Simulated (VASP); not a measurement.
# MoS2 (P6_3/mmc) in VASP: a series of runs

MoS2 is run at these levels: PBE; tasks: single point.

Everything below comes from runs of VASP 6.6.1. Logs are shortened: lines on timing, memory, paths and dates and some standing lists are left out, and cuts for length are marked.

### Step 1. The cell of the first run

It takes space group P6_3/mmc (No. 194, hexagonal). The conventional cell has a = 3.192 Å, b = 3.192 Å, c = 13.378 Å, α = 90.00°, β = 90.00°, γ = 120.00°. Mo (site symmetry -6m2) has 6 S at 2.42 Å and 6 Mo at 3.19 Å within 3.2 Å. Within 3.2 Å of S (site symmetry 3m) lie 3 Mo at 2.42 Å and 7 S at 3.13 to 3.19 Å.

### Step 2. Single point, PBE

INCAR

```
PREC     = Accurate       # precision mode
ENCUT    = 520            # plane-wave cutoff, eV
EDIFF    = 1E-7           # SCF threshold, eV
ISMEAR   = 0              # smearing method
SIGMA    = 0.1            # smearing width, eV
LREAL    = F              # projectors in reciprocal space
LASPH    = T              # aspherical terms in the spheres
NELM     = 60             # most SCF steps
ALGO     = Normal         # electronic algorithm
ISIF     = 2              # what is computed and relaxed
LWAVE    = F              # write WAVECAR
LCHARG   = F              # write CHGCAR
GGA      = PE             # functional
NBANDS   = 35             # bands
```

KPOINTS

```
Automatic mesh
0
Gamma
  6 6 2
```

POSCAR

```
MoS2
1.0
    3.1922379100      0.0000000000      0.0000000000
   -1.5961189600      2.7645591300      0.0000000000
    0.0000000000      0.0000000000     13.3782940000
Mo S
2 4
Direct
    0.6666666700      0.3333333300      0.2500000000
    0.3333333300      0.6666666700      0.7500000000
    0.6666666700      0.3333333300      0.6330820000
    0.3333333300      0.6666666700      0.3669180000
    0.6666666700      0.3333333300      0.8669180000
    0.3333333300      0.6666666700      0.1330820000
```

Potentials or basis: VASP PAW PBE potentials, release 64 (Mo_sv, S).

Launch:

```
> cat potpaw_PBE.64/Mo_sv/POTCAR potpaw_PBE.64/S/POTCAR > POTCAR
> mpirun -np 1 vasp_std > vasp.out
```

OUTCAR:

```text
PREC = Accurate
   ENCUT = 520
   EDIFF = 1E-7
   ISMEAR = 0
   LREAL = F
   LASPH = T
   NELM = 60
   ISIF = 2
   GGA = PE

 ion  position               nearest neighbor table
   1  0.667  0.333  0.250-   4 2.42   6 2.42   4 2.42   6 2.42   4 2.42   6 2.42
   2  0.333  0.667  0.750-   3 2.42   5 2.42   3 2.42   5 2.42   3 2.42   5 2.42
   3  0.667  0.333  0.633-   2 2.42   2 2.42   2 2.42
   4  0.333  0.667  0.367-   1 2.42   1 2.42   1 2.42
   5  0.667  0.333  0.867-   2 2.42   2 2.42   2 2.42
   6  0.333  0.667  0.133-   1 2.42   1 2.42   1 2.42

  LATTYP: Found a hexagonal cell.
 ALAT       =     3.1922379100
 C/A-ratio  =     4.1908825022

  Lattice vectors:

 A1 = (   3.1922379100,   0.0000000000,   0.0000000000)
 A2 = (  -1.5961189600,   2.7645591300,   0.0000000000)
 A3 = (   0.0000000000,   0.0000000000,  13.3782940000)

Analysis of symmetry for initial positions (statically):
=====================================================================
 Subroutine PRICEL returns:
 Original cell was already a primitive cell.

 Routine SETGRP: Setting up the symmetry group for a
 hexagonal supercell.

 Subroutine GETGRP returns: Found 24 space group operations
 (whereof 12 operations were pure point group operations)
 out of a pool of 24 trial point group operations.

The static configuration has the point symmetry D_3d.
 The point group associated with its full space group is D_6h.

Analysis of symmetry for dynamics (positions and initial velocities):
=====================================================================
 Subroutine PRICEL returns:
 Original cell was already a primitive cell.

 Routine SETGRP: Setting up the symmetry group for a
 hexagonal supercell.

 Subroutine GETGRP returns: Found 24 space group operations
 (whereof 12 operations were pure point group operations)
 out of a pool of 24 trial point group operations.

The dynamic configuration has the point symmetry D_3d.
 The point group associated with its full space group is D_6h.

 Subroutine INISYM returns: Found 24 space group operations
 (whereof 12 operations are pure point group operations),
 and found     1 'primitive' translations

----------------------------------------------------------------------------------------

                                     Primitive cell

  volume of cell :     118.0652

  direct lattice vectors                    reciprocal lattice vectors
     3.192237910  0.000000000  0.000000000     0.313259860  0.180860665  0.000000000
    -1.596118960  2.764559130  0.000000000     0.000000000  0.361721328  0.000000000
     0.000000000  0.000000000 13.378294000     0.000000000  0.000000000  0.074747946

  length of vectors
     3.192237910  3.192237917 13.378294000     0.361721329  0.361721328  0.074747946

  position of ions in fractional coordinates (direct lattice)
     0.666666670  0.333333330  0.250000000
     0.333333330  0.666666670  0.750000000
     0.666666670  0.333333330  0.633082000
     0.333333330  0.666666670  0.366918000
     0.666666670  0.333333330  0.866918000
     0.333333330  0.666666670  0.133082000

  ion indices of the primitive-cell ions
   primitive index   ion index
                 1           1
                 2           2
                 3           3
                 4           4
                 5           5
                 6           6

----------------------------------------------------------------------------------------

 KPOINTS: Automatic mesh

Automatic generation of k-mesh.
 Grid dimensions read from file:
 generate k-points for:    6    6    2

 Generating k-lattice:

  Cartesian coordinates                     Fractional coordinates (reciprocal lattice)
     0.052209977  0.030143444  0.000000000     0.166666667  0.000000000  0.000000000
     0.000000000  0.060286888  0.000000000     0.000000000  0.166666667  0.000000000
     0.000000000  0.000000000  0.037373973     0.000000000  0.000000000  0.500000000

  Length of vectors
     0.060286888  0.060286888  0.037373973

  Shift w.r.t. Gamma in fractional coordinates (k-lattice)
     0.000000000  0.000000000  0.000000000

 Subroutine IBZKPT returns following result:
 ===========================================

 Found     14 irreducible k-points:

 Following reciprocal coordinates:
            Coordinates               Weight
  0.000000  0.000000  0.000000      1.000000
  0.166667  0.000000  0.000000      6.000000
  0.333333  0.000000  0.000000      6.000000
  0.500000  0.000000  0.000000      3.000000
  0.166667  0.166667  0.000000      6.000000
  0.333333  0.166667  0.000000     12.000000
  0.333333  0.333333  0.000000      2.000000
  0.000000  0.000000  0.500000      1.000000
  0.166667  0.000000  0.500000      6.000000
  0.333333  0.000000  0.500000      6.000000
  0.500000  0.000000  0.500000      3.000000
  0.166667  0.166667  0.500000      6.000000
  0.333333  0.166667  0.500000     12.000000
  0.333333  0.333333  0.500000      2.000000
   k-points           NKPTS =     14   k-points in BZ     NKDIM =     14   number of bands    NBANDS=     35
   number of dos      NEDOS =    301   number of ions     NIONS =      6
   total plane-waves  NPLWV =  57600
   dimension x,y,z NGX =    24 NGY =   24 NGZ =  100
   dimension x,y,z NGXF=    48 NGYF=   48 NGZF=  200
   ions per type =               2   4
   NGX,Y,Z   is equivalent  to a cutoff of  12.50, 12.50, 12.43 a.u.
   NGXF,Y,Z  is equivalent  to a cutoff of  25.00, 25.00, 24.85 a.u.
 SYSTEM =  unknown system
   PREC   = accura    normal or accurate (medium, high low for compatibility)
   ISTART =      0    job   : 0-new  1-cont  2-samecut
   ICHARG =      2    charge: 1-file 2-atom 10-const
   ISPIN  =      1    spin polarized calculation?
   LNONCOLLINEAR =      F non collinear calculations
   LSORBIT =      F    spin-orbit coupling
   LASPH  =      T    aspherical Exc in radial PAW
   ENCUT  =  520.0 eV  38.22 Ry    6.18 a.u.   5.94  5.94 24.87*2*pi/ulx,y,z
   NELM   =     60;   NELMIN=  2; NELMDL= -5     # of ELM steps
   EDIFF  = 0.1E-06   stopping-criterion for ELM
   LREAL  =      F    real-space projection
   EDIFFG = 0.1E-05   stopping-criterion for IOM
   NSW    =      0    number of steps for IOM
   IBRION =     -1    ionic relax: 0-MD 1-quasi-New 2-CG
   NFREE  =      0    steps in history (QN), initial steepest desc. (CG)
   ISIF   =      2    stress and relaxation
   ISYM   =      2    0-nonsym 1-usesym 2-fastsym
   POTIM  = 0.5000    time-step for ionic-motion
   TEBEG  =    0.0;   TEEND  =   0.0 temperature during run
   PSTRESS=    0.0 pullay stress
   NELECT =      52.0000    total number of electrons
   NUPDOWN=      -1.0000    fix difference up-down
   EMIN   =  10.00;   EMAX   =-10.00  energy-range for DOS
   EFERMI =   0.00;   METHOD = LEGACY
   ISMEAR =     0;   SIGMA  =   0.10  broadening in eV -4-tet -1-fermi 0-gaus
   EFERMI_NEDOS =   21; number of points for ismear=-14 and -15
   IALGO  =     38    algorithm
   IMIX   =      4    mixing-type and parameters
     AMIX     =   0.40;   BMIX     =  1.00
     AMIX_MAG =   1.60;   BMIX_MAG =  1.00
  volume/ion in A,a.u.               =      19.68       132.79
  Fermi-wavevector in a.u.,A,eV,Ry     =   1.245571  2.353789 21.108736  1.551448
  Thomas-Fermi vector in A             =   2.379788
   LORBIT       =      0    0 simple, 1 ext, 2 COOP (PROOUT), +10 PAW based schemes
   GGA     = PE    functional components
   LHFCALC =     F    Hartree Fock is set to
   AEXX    =    0.0000 exact exchange contribution
   IVDW    =     0    specifies the selected vdW correction
   LEPSILON=     F    determine dielectric tensor
   LRPA    =     F    only Hartree local field effects (RPA)
 non-spin polarized calculation
 Gauss-broadening in eV      SIGMA  =   0.10
  energy-cutoff  :      520.00
  volume of cell :      118.07
 maximum number of plane-waves:      3204
 NGX is ok and might be reduce to    24

 number of electron      52.0000003 magnetization

 Free energy of the ion-electron system (eV)
  ---------------------------------------------------
  ext. energy  EPLUGINS =         0.00000000
  ---------------------------------------------------
  free energy    TOTEN  =       -43.69823370 eV

  energy without entropy =      -43.69823370  energy(sigma->0) =      -43.69823370

 E-fermi :   6.6452     XC(G=0): -10.1548

 val. band max:        6.0762961950   @ k =   0.0000   0.0000   0.0000
 cond. band min:       7.2988950250   @ k =   0.3333   0.3333   0.0000
 fundamental gap:      1.2225988300
 Fermi energy:         6.6451508523

 k-point     1 :       0.0000    0.0000    0.0000
  band No.  band energies     occupation
      1     -55.2219      2.00000
      2     -55.2219      2.00000
      3     -29.3562      2.00000
      4     -29.3562      2.00000
      5     -29.1585      2.00000
      6     -29.1585      2.00000
[... 27 lines left out ...]
     34       8.6578      0.00000
     35      11.6712      0.00000

 k-point     2 :       0.1667    0.0000    0.0000
  band No.  band energies     occupation
      1     -55.2129      2.00000
      2     -55.2129      2.00000
      3     -29.3384      2.00000
      4     -29.3384      2.00000
      5     -29.2499      2.00000
      6     -29.2499      2.00000
[... 27 lines left out ...]
     34       8.9967      0.00000
     35      13.0021      0.00000

 k-point     3 :       0.3333    0.0000    0.0000
  band No.  band energies     occupation
      1     -55.1950      2.00000
      2     -55.1950      2.00000
      3     -29.4289      2.00000
      4     -29.4289      2.00000
      5     -29.3025      2.00000
      6     -29.3025      2.00000
[... 27 lines left out ...]
     34       9.7636      0.00000
     35      13.0658      0.00000
[... 343 lines left out ...]
 k-point    13 :       0.3333    0.1667    0.5000
  band No.  band energies     occupation
      1     -55.1860      2.00000
      2     -55.1860      2.00000
      3     -29.4718      2.00000
      4     -29.4718      2.00000
      5     -29.2880      2.00000
      6     -29.2880      2.00000
[... 27 lines left out ...]
     34      10.0487      0.00000
     35      12.7388      0.00000

 k-point    14 :       0.3333    0.3333    0.5000
  band No.  band energies     occupation
      1     -55.1815      2.00000
      2     -55.1815      2.00000
      3     -29.4283      2.00000
      4     -29.4283      2.00000
      5     -29.3873      2.00000
      6     -29.3873      2.00000
[... 27 lines left out ...]
     34      10.4347      0.00000
     35      12.8765      0.00000

------------------------ aborting loop because EDIFF is reached ----------------------------------------

  FORCE on cell =-STRESS in cart. coord.  units (eV):
  Direction    XX          YY          ZZ          XY          YZ          ZX
  --------------------------------------------------------------------------------------
  -------------------------------------------------------------------------------------
  Total       -0.5658856     -0.5658856     -0.2970902      0.0000000     -0.0000000     -0.0000000
  in kB       -7.6792240     -7.6792240     -4.0315968      0.0000000     -0.0000000     -0.0000000
  external PRESSURE =      -6.4633483 kB  Pullay stress =       0.0000000 kB

 VOLUME and BASIS-vectors are now :
 -----------------------------------------------------------------------------
  energy-cutoff  :      520.00
  volume of cell :      118.07
      direct lattice vectors                 reciprocal lattice vectors
     3.192237910  0.000000000  0.000000000     0.313259860  0.180860665  0.000000000
    -1.596118960  2.764559130  0.000000000     0.000000000  0.361721328  0.000000000
     0.000000000  0.000000000 13.378294000     0.000000000  0.000000000  0.074747946

 POSITION                                       TOTAL-FORCE (eV/Angst)
 -----------------------------------------------------------------------------------
      1.59612      0.92152      3.34457        -0.000000     -0.000000     -0.000000
     -0.00000      1.84304     10.03372         0.000000      0.000000     -0.000000
      1.59612      0.92152      8.46956        -0.000000      0.000000      0.099907
     -0.00000      1.84304      4.90874         0.000000     -0.000000     -0.099907
      1.59612      0.92152     11.59788        -0.000000      0.000000     -0.099907
     -0.00000      1.84304      1.78041         0.000000     -0.000000      0.099907
 -----------------------------------------------------------------------------------
    total drift:                               -0.000014      0.000008     -0.000000

  FREE ENERGIE OF THE ION-ELECTRON SYSTEM (eV)
  ---------------------------------------------------
  free  energy   TOTEN  =       -43.6982336995 eV

  energy  without entropy=      -43.6982336995  energy(sigma->0) =      -43.69823370
```

Run time: 79 s. Hardware: 1 thread of AMD EPYC 7R43 (Zen 3), shared host; peak memory 0.2 GiB.

What came out:

```yaml
Free_energy: -43.6982 eV
Pressure: -0.6 GPa
Largest_force: 0.100 eV/Å
Band_gap_on_the_k_mesh: 1.22 eV (least direct gap 1.63 eV)
```

Forces on the atoms (eV/Å):
```
Mo   0.000  0.000  0.000
Mo   0.000  0.000  0.000
S    0.000  0.000  0.100
S    0.000  0.000 -0.100
S    0.000  0.000 -0.100
S    0.000  0.000  0.100
```

Stress tensor (GPa, compression positive):
```
-0.77  0.00  0.00
 0.00 -0.77  0.00
 0.00  0.00 -0.40
```

Caveat: this functional lacks dispersion, which binds layers or chains, so the pressure and a relaxed spacing across them are unreliable.

### Step 3. Single point, PBE

This run uses another cell than the first one, of 21.66 Å³/atom.

INCAR

```
SYSTEM = MoS2
PREC     = Accurate       ! precision mode
ENCUT    = 520            ! plane-wave cutoff, eV
EDIFF    = 1E-6           ! SCF threshold, eV
ISMEAR   = 0              ! smearing method
SIGMA    = 0.02           ! smearing width, eV
LREAL    = .False.        ! projectors in reciprocal space
LASPH    = .True.         ! aspherical terms in the spheres
NELM     = 100            ! most SCF steps
ALGO     = Normal         ! electronic algorithm
ISIF     = 2              ! what is computed and relaxed
LWAVE    = .False.        ! write WAVECAR
LCHARG   = .False.        ! write CHGCAR
GGA      = PE             ! functional
NBANDS   = 35             ! bands
```

KPOINTS

```
regular mesh
0
Gamma
  12 12 2
  0 0 0
```

POSCAR

```
MoS2
1.0
    3.1851397943      0.0000000029      0.0000000000
   -1.5925698996      2.7584119750      0.0000000000
    0.0000000000      0.0000000000     14.7908741452
Mo S
2 4
Direct
    0.6666666667      0.3333333333      0.2500000000
    0.3333333333      0.6666666667      0.7500000000
    0.6666666667      0.3333333333      0.6443534287
    0.3333333333      0.6666666667      0.3556465713
    0.6666666667      0.3333333333      0.8556465713
    0.3333333333      0.6666666667      0.1443534287
```

Potentials or basis: VASP PAW PBE potentials, release 64 (Mo_sv, S).

Launch:

```
> cat potpaw_PBE.64/Mo_sv/POTCAR potpaw_PBE.64/S/POTCAR > POTCAR
> mpirun -np 1 vasp_std > vasp.out
```

OUTCAR:

```text
SYSTEM = MoS2
   PREC = Accurate
   ENCUT = 520
   EDIFF = 1E-6
   ISMEAR = 0
   LREAL = .False.
   LASPH = .True.
   NELM = 100
   ISIF = 2
   GGA = PE

 ion  position               nearest neighbor table
   1  0.667  0.333  0.250-   4 2.41   6 2.41   4 2.41   6 2.41   4 2.41   6 2.41
   2  0.333  0.667  0.750-   3 2.41   5 2.41   3 2.41   5 2.41   3 2.41   5 2.41
   3  0.667  0.333  0.644-   2 2.41   2 2.41   2 2.41
   4  0.333  0.667  0.356-   1 2.41   1 2.41   1 2.41
   5  0.667  0.333  0.856-   2 2.41   2 2.41   2 2.41
   6  0.333  0.667  0.144-   1 2.41   1 2.41   1 2.41

[... 1121 lines left out ...]
  -------------------------------------------------------------------------------------
  Total       -0.0778816     -0.0778816     -0.1110207     -0.0000000     -0.0000000     -0.0000000
  in kB       -0.9602047     -0.9602047     -1.3687783     -0.0000000     -0.0000000     -0.0000000
  external PRESSURE =      -1.0963959 kB  Pullay stress =       0.0000000 kB

 VOLUME and BASIS-vectors are now :
 -----------------------------------------------------------------------------
  energy-cutoff  :      520.00
  volume of cell :      129.95
      direct lattice vectors                 reciprocal lattice vectors
     3.185139794  0.000000003  0.000000000     0.313957962  0.181263714  0.000000000
    -1.592569900  2.758411975  0.000000000    -0.000000000  0.362527428  0.000000000
     0.000000000  0.000000000 14.790874145     0.000000000  0.000000000  0.067609256

 POSITION                                       TOTAL-FORCE (eV/Angst)
 -----------------------------------------------------------------------------------
      1.59257      0.91947      3.69772         0.000000     -0.000000      0.000000
     -0.00000      1.83894     11.09316        -0.000000      0.000000      0.000000
      1.59257      0.91947      9.53055         0.000000     -0.000000      0.012166
     -0.00000      1.83894      5.26032        -0.000000      0.000000     -0.012166
      1.59257      0.91947     12.65576         0.000000     -0.000000     -0.012166
     -0.00000      1.83894      2.13511        -0.000000      0.000000      0.012166
 -----------------------------------------------------------------------------------
    total drift:                               -0.000000      0.000000     -0.000000

  FREE ENERGIE OF THE ION-ELECTRON SYSTEM (eV)
  ---------------------------------------------------
  free  energy   TOTEN  =       -43.7154421868 eV

  energy  without entropy=      -43.7154421868  energy(sigma->0) =      -43.71544219
```

stdout:

```text
POSCAR found type information on POSCAR MoS
 POSCAR found :  2 types and       6 ions
 scaLAPACK will be used
 LDA part: xc-table for (Slater+PW92), standard interpolation
 POSCAR, INCAR and KPOINTS ok, starting setup
 FFT: planning ... GRIDC
 FFT: planning ... GRID_SOFT
 FFT: planning ... GRID
 WAVECAR not read
 entering main loop
```

Run time: 2.9 min. Hardware: 1 thread of AMD EPYC 7R43 (Zen 3), shared host; peak memory 0.27 GiB.

Results:

| Item | Value |
| --- | --- |
| Free energy | -43.7154 eV |
| Pressure | -0.1 GPa |
| Largest force | 0.012 eV/Å |
| Band gap on the k mesh | 1.46 eV (least direct gap 1.67 eV) |

Forces in eV/Å, atoms in the order of the input:
```
Mo   0.000  0.000  0.000
Mo   0.000  0.000  0.000
S    0.000  0.000  0.012
S    0.000  0.000 -0.012
S    0.000  0.000 -0.012
S    0.000  0.000  0.012
```

Levels at points of the mesh, in eV from the valence-band top:
```tsv
k point	band 22	band 23	band 24	band 25	band 26	band 27	band 28	band 29	band 30	band 31
(0.00, 0.00, 0.00)	-1.71	-1.71	-1.67	-0.40	0.00	2.55	2.55	2.55	2.55	2.79
(0.50, 0.00, 0.00)	-2.07	-1.19	-1.18	-0.84	-0.83	2.03	2.03	2.51	2.57	3.54
(0.00, 0.00, 0.50)	-1.71	-1.71	-1.71	-0.17	-0.17	2.55	2.55	2.55	2.55	2.80
(0.50, 0.00, 0.50)	-2.08	-1.18	-1.18	-0.84	-0.84	2.03	2.03	2.54	2.54	3.66
```

Caveat: this functional lacks dispersion, which binds layers or chains, so the pressure and a relaxed spacing across them are unreliable. A k mesh can miss the band edges.
